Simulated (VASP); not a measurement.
Write the native input for VASP 6.6.1 that does the following.

| Quantity | Value |
| --- | --- |
| Task | single point |
| Functional | PBE |
| Potentials or basis | VASP PAW PBE potentials, release 64 (Nb_sv) |
| Cutoff | 500 eV |
| k mesh | 9 × 9 × 9 |
| Occupations | gaussian, width 0.02 eV |
| Spin | no spin polarisation |
| Dipole correction | no |
| Further INCAR settings | ALGO = Normal; EDIFF = 1e-06; NBANDS = 12 |

The structure of Nb lies in POSCAR:

```
Nb
1.0
   -1.6538475490      1.6538475490      1.6538475490
    1.6538475490     -1.6538475490      1.6538475490
    1.6538475490      1.6538475490     -1.6538475490
Nb
1
Direct
    0.0000000000      0.0000000000      0.0000000000
```

One way to write it, as run:

INCAR

```
SYSTEM = Nb
PREC = Accurate
ENCUT = 500
EDIFF = 1E-6
ISMEAR = 0
SIGMA = 0.02
LREAL = .False.
LASPH = .True.
NELM = 120
ALGO = Normal
ISIF = 2
LWAVE = .False.
LCHARG = .False.
GGA = PE
NBANDS = 12
GGA_COMPAT = .False.
```

KPOINTS

```
Automatic mesh
0
Gamma
  9 9 9
  0 0 0
```

Potentials or basis: VASP PAW PBE potentials, release 64 (Nb_sv).

Launch:

```bash
$ cat potpaw_PBE.64/Nb_sv/POTCAR > POTCAR
$ mpirun -np 1 vasp_std > vasp.out
```

Results of the run:

* Pressure: -0.3 GPa
* Band gap on the k mesh: zero (an odd number of electrons rules out a gap without spin polarisation)

Wall time 7.1 s on 1 thread of AMD EPYC 7R13 Processor (Zen 3), with other jobs on the host, peak memory 0.11 GiB.
